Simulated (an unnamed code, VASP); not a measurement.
## WS2: VASP beside the unnamed code

```
CELL_PARAMETERS angstrom
1.64705 0.95092 5.24158
-1.64705 0.95092 5.24158
0.00000 -1.90185 5.24158
ATOMIC_POSITIONS crystal
W 0.99936 0.99936 0.99936
S 0.75549 0.75549 0.75549
S 0.57645 0.57645 0.57645
```

Alike in both runs: task single point; functional PBEsol; dispersion D3(BJ); k mesh 12 × 12 × 12; occupations gaussian, width 0.05 eV; no spin polarisation.

```csv
,VASP,unnamed code
version,VASP 6.6.1,unnamed code
potentials or method,"VASP PAW PBE potentials, release 64 (W_sv, S)","scalar-relativistic, plane waves, PAW"
plane-wave cutoff (eV),520,420
valence electrons in the cell,26,26
```

```csv
,VASP,unnamed code,unnamed code less VASP
gap on the k mesh at the Fermi level (eV),none,none,-
pressure (GPa),2.7,2.5,-0.17
"traceless stress, the component that is largest in VASP (GPa)",20.09,20.02,-0.068
rms of the force components (eV/Å),0.878,0.872,-0.0057
```

VASP's potentials were made for PBE, not for PBEsol. Atom by atom the forces differ by 0.006 eV/Å (rms over components). A gap of «none» marks a metal or a gap that the smearing closes.

Spin-orbit coupling is off throughout.

Time and hardware:

|  | VASP | unnamed code |
| --- | --- | --- |
| wall time | not given | 14 s |
| run on | 1 core | 1 thread |
| processor | AMD EPYC 9R45 (Zen 5) | AMD EPYC 7R43 (Zen 3) |
| launch command | `mpirun -np 1 vasp_std > vasp.out` | `dft run input.yaml --threads 1 --pin off --max-ram 2560MiB --backend cpu --events-out ev --progress --plain --runs-dir out` |

Each run was timed once on a shared host, so it is rough. A run may also have computed things that aren't shown. The unnamed code was a development build.
